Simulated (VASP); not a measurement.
# Ca: single point with LDA

Crystal: Ca.

```xyz
1
Lattice="0.0000 2.2669 2.2669 2.2669 0.0000 2.2669 2.2669 2.2669 0.0000" Properties=species:S:1:pos:R:3 pbc="T T T"
Ca    0.0000    0.0000    0.0000
```

| Property | Result |
| --- | --- |
| Program | VASP 6.6.1 |
| Task | single point |
| Functional | LDA |
| Potentials or basis | VASP PAW LDA potentials, release 64 (Ca_sv) |
| Cutoff | 520 eV |
| k mesh | 15 × 15 × 15 |
| Occupations | fermi-dirac, width 0.08 eV |
| Spin | no spin polarisation |

```
Pressure               : 20.0 GPa
Band gap on the k mesh : zero (bands 5 and 6 overlap by 0.19 eV)
```

Levels at points of the mesh, in eV from the Fermi level:
```tsv
k point	band 3	band 4	band 5	band 6	band 7	band 8
(0.00, 0.00, 0.00)	-21.26	-21.26	-4.73	2.93	2.93	2.93
```

Run time: 32 s on 1 thread of Intel Xeon 8259CL, with other jobs on the host, peak memory 0.15 GiB.

Caveat: the cell stands under pressure.
